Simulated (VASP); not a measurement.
# PbO2 (Pbcn) in VASP: relaxation of cell and atoms with PBE

Aim: the relaxation of cell and atoms of PbO2 with PBE.

Everything below comes from runs of VASP 6.6.1. Logs are shortened: lines on timing, memory, paths and dates and some standing lists are left out, and cuts for length are marked.

**1. The cell of the first run**

The structure is orthorhombic, space group Pbcn (No. 60). Conventional cell: a = 4.947 Å, b = 5.951 Å, c = 5.497 Å, α = 90.00°, β = 90.00°, γ = 90.00°. Pb (site symmetry 2) has 6 O at 2.17 Å within 2.9 Å. O (site symmetry 1) has 3 Pb at 2.17 Å and 7 O at 2.60 to 3.05 Å within 3.1 Å.

**2. Relaxation of cell and atoms, PBE**

Input file INCAR:

```
SYSTEM = PbO2
PREC     = Accurate       ! precision mode
ENCUT    = 600            ! plane-wave cutoff, eV
EDIFF    = 1E-6           ! SCF threshold, eV
ISMEAR   = 0              ! smearing method
SIGMA    = 0.1            ! smearing width, eV
LREAL    = .False.        ! projectors in reciprocal space
LASPH    = .True.         ! aspherical terms in the spheres
NELM     = 80             ! most SCF steps
ALGO     = Normal         ! electronic algorithm
ISIF     = 3              ! what is computed and relaxed
LWAVE    = .False.        ! write WAVECAR
LCHARG   = .False.        ! write CHGCAR
GGA      = PE             ! functional
IBRION   = 2              ! ionic algorithm
NSW      = 90             ! ionic steps
EDIFFG   = -0.04          ! ionic threshold
```

Input file KPOINTS:

```
Automatic mesh
0
Gamma
  4 4 4
  0 0 0
```

Input file POSCAR:

```
PbO2
1.0
    4.9470000000      0.0000000000      0.0000000000
    0.0000000000      5.9510000000      0.0000000000
    0.0000000000      0.0000000000      5.4970000000
Pb O
4 8
Direct
    0.0000000000      0.1780000000      0.2500000000
    0.5000000000      0.3220000000      0.7500000000
    0.0000000000      0.8220000000      0.7500000000
    0.5000000000      0.6780000000      0.2500000000
    0.2760000000      0.4100000000      0.4250000000
    0.2240000000      0.0900000000      0.9250000000
    0.7760000000      0.0900000000      0.5750000000
    0.7240000000      0.4100000000      0.0750000000
    0.7240000000      0.5900000000      0.5750000000
    0.7760000000      0.9100000000      0.0750000000
    0.2240000000      0.9100000000      0.4250000000
    0.2760000000      0.5900000000      0.9250000000
```

Potentials or basis: VASP PAW PBE potentials, release 64 (Pb_d, O).

On the command line:

```bash
cat potpaw_PBE.64/Pb_d/POTCAR potpaw_PBE.64/O/POTCAR > POTCAR
mpirun -np 1 vasp_std > vasp.out
```

OUTCAR:

```text
SYSTEM = PbO2
   PREC = Accurate
   ENCUT = 600
   EDIFF = 1E-6
   ISMEAR = 0
   LREAL = .False.
   LASPH = .True.
   NELM = 80
   ISIF = 3
   GGA = PE
   IBRION = 2
   NSW = 90
   EDIFFG = -0.04

 ion  position               nearest neighbor table
   1  0.000  0.178  0.250-   6 2.17   7 2.17   5 2.17   8 2.17  10 2.17  11 2.17   3 3.47   3 3.47
                             2 3.80   2 3.80   2 3.80   2 3.80   4 3.87   4 3.87   4 3.87   4 3.87
   2  0.500  0.322  0.750-   5 2.17   8 2.17   7 2.17   6 2.17   9 2.17  12 2.17   4 3.47   4 3.47
                             1 3.80   1 3.80   1 3.80   1 3.80   3 3.87   3 3.87   3 3.87   3 3.87
   3  0.000  0.822  0.750-  10 2.17  11 2.17   9 2.17  12 2.17   6 2.17   7 2.17   1 3.47   1 3.47
                             4 3.80   4 3.80   4 3.80   4 3.80   2 3.87   2 3.87   2 3.87   2 3.87
   4  0.500  0.678  0.250-   9 2.17  12 2.17  11 2.17  10 2.17   5 2.17   8 2.17   2 3.47   2 3.47
                             3 3.80   3 3.80   3 3.80   3 3.80   1 3.87   1 3.87   1 3.87   1 3.87
   5  0.276  0.410  0.425-   2 2.17   1 2.17   4 2.17
   6  0.224  0.090  0.925-   1 2.17   2 2.17   3 2.17
   7  0.776  0.090  0.575-   1 2.17   2 2.17   3 2.17
   8  0.724  0.410  0.075-   2 2.17   1 2.17   4 2.17
   9  0.724  0.590  0.575-   4 2.17   3 2.17   2 2.17
  10  0.776  0.910  0.075-   3 2.17   4 2.17   1 2.17
  11  0.224  0.910  0.425-   3 2.17   4 2.17   1 2.17
  12  0.276  0.590  0.925-   4 2.17   3 2.17   2 2.17

  LATTYP: Found a simple orthorhombic cell.
 ALAT       =     4.9470000000
 B/A-ratio  =     1.1111784920
 C/A-ratio  =     1.2029512836

  Lattice vectors:

 A1 = (  -4.9470000000,   0.0000000000,   0.0000000000)
 A2 = (   0.0000000000,   0.0000000000,   5.4970000000)
 A3 = (   0.0000000000,   5.9510000000,   0.0000000000)

Analysis of symmetry for initial positions (statically):
=====================================================================
 Subroutine PRICEL returns:
 Original cell was already a primitive cell.

 Routine SETGRP: Setting up the symmetry group for a
 simple orthorhombic supercell.

 Subroutine GETGRP returns: Found  8 space group operations
 (whereof  2 operations were pure point group operations)
 out of a pool of  8 trial point group operations.

The static configuration has the point symmetry S_2 .
 The point group associated with its full space group is D_2h.

Analysis of symmetry for dynamics (positions and initial velocities):
=====================================================================
 Subroutine PRICEL returns:
 Original cell was already a primitive cell.

 Routine SETGRP: Setting up the symmetry group for a
 simple orthorhombic supercell.

 Subroutine GETGRP returns: Found  8 space group operations
 (whereof  2 operations were pure point group operations)
 out of a pool of  8 trial point group operations.

The dynamic configuration has the point symmetry S_2 .
 The point group associated with its full space group is D_2h.

 Subroutine INISYM returns: Found  8 space group operations
 (whereof  2 operations are pure point group operations),
 and found     1 'primitive' translations

----------------------------------------------------------------------------------------

                                     Primitive cell

  volume of cell :     161.8295

  direct lattice vectors                    reciprocal lattice vectors
     4.947000000  0.000000000  0.000000000     0.202142713  0.000000000  0.000000000
     0.000000000  5.951000000  0.000000000     0.000000000  0.168038985  0.000000000
     0.000000000  0.000000000  5.497000000     0.000000000  0.000000000  0.181917409

  length of vectors
     4.947000000  5.951000000  5.497000000     0.202142713  0.168038985  0.181917409

  position of ions in fractional coordinates (direct lattice)
     0.000000000  0.178000000  0.250000000
     0.500000000  0.322000000  0.750000000
     0.000000000  0.822000000  0.750000000
     0.500000000  0.678000000  0.250000000
     0.276000000  0.410000000  0.425000000
     0.224000000  0.090000000  0.925000000
     0.776000000  0.090000000  0.575000000
     0.724000000  0.410000000  0.075000000
     0.724000000  0.590000000  0.575000000
     0.776000000  0.910000000  0.075000000
     0.224000000  0.910000000  0.425000000
     0.276000000  0.590000000  0.925000000

  ion indices of the primitive-cell ions
   primitive index   ion index
                 1           1
                 2           2
                 3           3
                 4           4
                 5           5
                 6           6
                 7           7
                 8           8
                 9           9
                10          10
                11          11
                12          12

----------------------------------------------------------------------------------------

 KPOINTS: Automatic mesh

Automatic generation of k-mesh.
 Grid dimensions read from file:
 generate k-points for:    4    4    4

 Generating k-lattice:

  Cartesian coordinates                     Fractional coordinates (reciprocal lattice)
     0.050535678  0.000000000  0.000000000     0.250000000  0.000000000  0.000000000
     0.000000000  0.042009746  0.000000000     0.000000000  0.250000000  0.000000000
     0.000000000  0.000000000  0.045479352     0.000000000  0.000000000  0.250000000

  Length of vectors
     0.050535678  0.042009746  0.045479352

  Shift w.r.t. Gamma in fractional coordinates (k-lattice)
     0.000000000  0.000000000  0.000000000

 Subroutine IBZKPT returns following result:
 ===========================================

 Found     27 irreducible k-points:

 Following reciprocal coordinates:
            Coordinates               Weight
  0.000000  0.000000  0.000000      1.000000
  0.250000  0.000000  0.000000      2.000000
  0.500000  0.000000  0.000000      1.000000
  0.000000  0.250000  0.000000      2.000000
  0.250000  0.250000  0.000000      4.000000
  0.500000  0.250000  0.000000      2.000000
[... 16 lines left out ...]
  0.250000  0.250000  0.500000      4.000000
  0.500000  0.250000  0.500000      2.000000
 [... further k-points ...]
   k-points           NKPTS =     27   k-points in BZ     NKDIM =     27   number of bands    NBANDS=     62
   number of dos      NEDOS =    301   number of ions     NIONS =     12
   total plane-waves  NPLWV =  92160
   dimension x,y,z NGX =    40 NGY =   48 NGZ =   48
   dimension x,y,z NGXF=    80 NGYF=   96 NGZF=   96
   ions per type =               4   8
   NGX,Y,Z   is equivalent  to a cutoff of  13.44, 13.41, 14.52 a.u.
   NGXF,Y,Z  is equivalent  to a cutoff of  26.88, 26.82, 29.03 a.u.
 SYSTEM =  PbO2
   PREC   = accura    normal or accurate (medium, high low for compatibility)
   ISTART =      0    job   : 0-new  1-cont  2-samecut
   ICHARG =      2    charge: 1-file 2-atom 10-const
   ISPIN  =      1    spin polarized calculation?
   LNONCOLLINEAR =      F non collinear calculations
   LSORBIT =      F    spin-orbit coupling
   LASPH  =      T    aspherical Exc in radial PAW
   ENCUT  =  600.0 eV  44.10 Ry    6.64 a.u.   9.88 11.89 10.98*2*pi/ulx,y,z
   NELM   =     80;   NELMIN=  2; NELMDL= -5     # of ELM steps
   EDIFF  = 0.1E-05   stopping-criterion for ELM
   LREAL  =      F    real-space projection
   EDIFFG = -.4E-01   stopping-criterion for IOM
   NSW    =     90    number of steps for IOM
   IBRION =      2    ionic relax: 0-MD 1-quasi-New 2-CG
   NFREE  =      1    steps in history (QN), initial steepest desc. (CG)
   ISIF   =      3    stress and relaxation
   ISYM   =      2    0-nonsym 1-usesym 2-fastsym
   POTIM  = 0.5000    time-step for ionic-motion
   TEBEG  =    0.0;   TEEND  =   0.0 temperature during run
   PSTRESS=    0.0 pullay stress
   NELECT =     104.0000    total number of electrons
   NUPDOWN=      -1.0000    fix difference up-down
   EMIN   =  10.00;   EMAX   =-10.00  energy-range for DOS
   EFERMI =   0.00;   METHOD = LEGACY
   ISMEAR =     0;   SIGMA  =   0.10  broadening in eV -4-tet -1-fermi 0-gaus
   EFERMI_NEDOS =   21; number of points for ismear=-14 and -15
   IALGO  =     38    algorithm
   IMIX   =      4    mixing-type and parameters
     AMIX     =   0.40;   BMIX     =  1.00
     AMIX_MAG =   1.60;   BMIX_MAG =  1.00
  volume/ion in A,a.u.               =      13.49        91.01
  Fermi-wavevector in a.u.,A,eV,Ry     =   1.412755  2.669719 27.155537  1.995876
  Thomas-Fermi vector in A             =   2.534471
   LORBIT       =      0    0 simple, 1 ext, 2 COOP (PROOUT), +10 PAW based schemes
   GGA     = PE    functional components
   LHFCALC =     F    Hartree Fock is set to
   AEXX    =    0.0000 exact exchange contribution
   IVDW    =     0    specifies the selected vdW correction
   LEPSILON=     F    determine dielectric tensor
   LRPA    =     F    only Hartree local field effects (RPA)
 conjugate gradient relaxation of ions
 non-spin polarized calculation
 Gauss-broadening in eV      SIGMA  =   0.10
  energy-cutoff  :      600.00
  volume of cell :      161.83
 maximum number of plane-waves:      5432
 NGX is ok and might be reduce to    40

--------------------------------------- Ionic step        1  -------------------------------------------

 number of electron     103.9999993 magnetization

 Free energy of the ion-electron system (eV)
  ---------------------------------------------------
  ext. energy  EPLUGINS =         0.00000000
  ---------------------------------------------------
  free energy    TOTEN  =       -63.13081545 eV

  energy without entropy =      -63.12562270  energy(sigma->0) =      -63.12821907

------------------------ aborting loop because EDIFF is reached ----------------------------------------

  FORCE on cell =-STRESS in cart. coord.  units (eV):
  Direction    XX          YY          ZZ          XY          YZ          ZX
  --------------------------------------------------------------------------------------
  -------------------------------------------------------------------------------------
  Total       11.2746398      8.9858069     10.5235178      0.0000000      0.0000000     -0.0000000
  in kB      111.6235069     88.9631325    104.1870937      0.0000000      0.0000000     -0.0000000
  external PRESSURE =     101.5912443 kB  Pullay stress =       0.0000000 kB
[... 353 lines left out ...]
  energy  without entropy=      -63.6584587010  energy(sigma->0) =      -63.66084381

--------------------------------------- Ionic step        9  -------------------------------------------

 number of electron     103.9999987 magnetization

 Free energy of the ion-electron system (eV)
  ---------------------------------------------------
  ext. energy  EPLUGINS =         0.00000000
  ---------------------------------------------------
  free energy    TOTEN  =       -63.66507943 eV

  energy without entropy =      -63.66025878  energy(sigma->0) =      -63.66266911

 E-fermi :   4.0272     XC(G=0): -10.5838

 val. band max:        3.9800857924   @ k =   0.0000   0.0000   0.0000
 cond. band min:       4.3630021224   @ k =   0.0000   0.2500   0.0000
 fundamental gap:      0.3829163299
 Fermi energy:         4.0271701893

 k-point     1 :       0.0000    0.0000    0.0000
  band No.  band energies     occupation
      1     -13.8682      2.00000
      2     -13.6742      2.00000
      3     -13.5400      2.00000
      4     -13.4239      2.00000
      5     -13.2487      2.00000
      6     -12.7783      2.00000
[... 1549 lines left out ...]
     61      13.6142      0.00000
     62      13.6142      0.00000

 [... further k-points ...]

------------------------ aborting loop because EDIFF is reached ----------------------------------------

  FORCE on cell =-STRESS in cart. coord.  units (eV):
  Direction    XX          YY          ZZ          XY          YZ          ZX
  --------------------------------------------------------------------------------------
  -------------------------------------------------------------------------------------
  Total       -0.2036152      0.1978480      0.3306276      0.0000000      0.0000000      0.0000000
  in kB       -1.8920671      1.8384759      3.0723121      0.0000000      0.0000000      0.0000000
  external PRESSURE =       1.0062403 kB  Pullay stress =       0.0000000 kB
[... 27 lines left out ...]
  FREE ENERGIE OF THE ION-ELECTRON SYSTEM (eV)
  ---------------------------------------------------
  free  energy   TOTEN  =       -63.6650794316 eV

  energy  without entropy=      -63.6602587846  energy(sigma->0) =      -63.66266911

 reached required accuracy - stopping structural energy minimisation
```

Wall time 59 min (1 thread of Intel Xeon 8259CL, shared host); peak memory 0.46 GiB.

What came out:

```yaml
Free_energy: -63.6651 eV
Relaxed_volume: 14.37 Å³/atom
Relaxed_cell: a = 5.135 Å, b = 6.045 Å, c = 5.554 Å, α = 90.00°, β = 90.00°, γ = 90.00°
Space_group_after_relaxing_to_0.1_Å: Pbcn (No. 60)
Energy_gained_by_relaxing: 44.5 meV/atom
Ionic_steps: 9
Pressure_after_relaxing: 0.1 GPa
Largest_force_after_relaxing: 0.033 eV/Å
Band_gap_on_the_k_mesh: 0.06 eV (least direct gap 0.20 eV)
```

Forces in eV/Å, atoms in the order of the input:
```
Pb   0.000  0.004  0.000
Pb   0.000 -0.004  0.000
Pb   0.000 -0.004  0.000
Pb   0.000  0.004  0.000
O   -0.028 -0.009  0.013
O    0.028  0.009  0.013
O   -0.028  0.009 -0.013
O    0.028 -0.009 -0.013
O    0.028  0.009 -0.013
O   -0.028 -0.009 -0.013
O    0.028 -0.009  0.013
O   -0.028  0.009  0.013
```

Step by step:
```csv
step,energy change (eV),largest force (eV/Å),pressure (GPa),volume (Å³)
1,0.0000,1.0461,10.16,161.83
2,-0.2407,0.5404,-6.30,182.69
3,-0.4859,0.2231,-0.65,173.22
4,-0.4859,0.2341,-0.50,172.99
5,-0.5132,0.1253,0.05,172.25
6,-0.5227,0.1587,0.65,171.47
7,-0.5322,0.0611,-0.14,172.68
8,-0.5324,0.0470,-0.25,172.87
9,-0.5343,0.0325,0.10,172.42
```

Final structure:
```xyz
12
Lattice="5.1354 0.0000 0.0000 0.0000 6.0448 0.0000 0.0000 0.0000 5.5542" Properties=species:S:1:pos:R:3 pbc="T T T"
Pb    0.0000    1.0798    1.3886
Pb    2.5677    1.9426    4.1657
Pb    0.0000    4.9650    4.1657
Pb    2.5677    4.1022    1.3886
O     1.3737    2.4474    2.3771
O     1.1940    0.5750    5.1542
O     3.9414    0.5750    3.1772
O     3.7617    2.4474    0.4001
O     3.7617    3.5974    3.1772
O     3.9414    5.4698    0.4001
O     1.1940    5.4698    2.3771
O     1.3737    3.5974    5.1542
```

Caveat: the smearing spreads over this small gap; spin-orbit coupling is left out, which moves the levels of the heavy elements.

The gap in the log of VASP goes by the Fermi energy; the results here count the filled bands.